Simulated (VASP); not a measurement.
Write the native input for VASP 6.6.1 that does the following.

| Property | Result |
| --- | --- |
| Task | relaxation of shape and atoms at fixed volume |
| Functional | PBE |
| Dispersion | D3(BJ) |
| Potentials or basis | VASP PAW PBE potentials, release 64 (Ge_d, S) |
| Cutoff | 500 eV |
| k mesh | 4 × 8 × 6 |
| Occupations | gaussian, width 0.02 eV |
| Spin | no spin polarisation |
| Dipole correction | no |
| Further INCAR settings | ALGO = Normal; EDIFF = 1e-07; IBRION = 2; EDIFFG = -0.01; NSW = 50; ISIF = 4 |

The structure of GeS lies in POSCAR:

```
GeS
1.0
   10.7618305789      0.0000000000      0.0000000000
    0.0000000000      3.7158085444      0.0000000000
    0.0000000000      0.0000000000      4.4012383823
Ge S
4 4
Direct
    0.1244538396      0.2500000000      0.1352405821
    0.3755461604      0.7500000000      0.6352405821
    0.6244538396      0.2500000000      0.3647594179
    0.8755461604      0.7500000000      0.8647594179
    0.8493944104      0.2500000000      0.4949234731
    0.6506055896      0.7500000000     -0.0050765269
    0.3493944104      0.2500000000      1.0050765269
    0.1506055896      0.7500000000      0.5050765269
```

The input as run:

INCAR

```
SYSTEM = GeS
ALGO = Normal ; EDIFF = 1E-7
EDIFFG = -0.01 ; ENCUT = 500
GGA = PE ; GGA_COMPAT = .FALSE.
IBRION = 2 ; ISIF = 4
ISMEAR = 0 ; IVDW = 12
LASPH = .TRUE. ; LCHARG = .FALSE.
LREAL = .FALSE. ; LWAVE = .FALSE.
NELM = 120 ; NELMIN = 4
NSW = 50 ; PREC = Accurate
SIGMA = 0.02
```

KPOINTS

```
k-points
0
G
  4 8 6
  0 0 0
```

Potentials or basis: VASP PAW PBE potentials, release 64 (Ge_d, S).

Command:

```console
$ cat potpaw_PBE.64/Ge_d/POTCAR potpaw_PBE.64/S/POTCAR > POTCAR
$ mpirun -np 1 vasp_std > vasp.out
```

It gave:

```yaml
Energy_gained_by_relaxing: 1.8 meV/atom
Ionic_steps: 6
Pressure_after_relaxing: -1.5 GPa
Largest_force_after_relaxing: 0.004 eV/Å
Band_gap_on_the_k_mesh: 1.27 eV
Dispersion_energy_per_atom: -0.323 eV
```

It took 25 min on 1 thread of Oxide Virtual Turin-like Processor, on a shared host, peak memory 0.47 GiB.
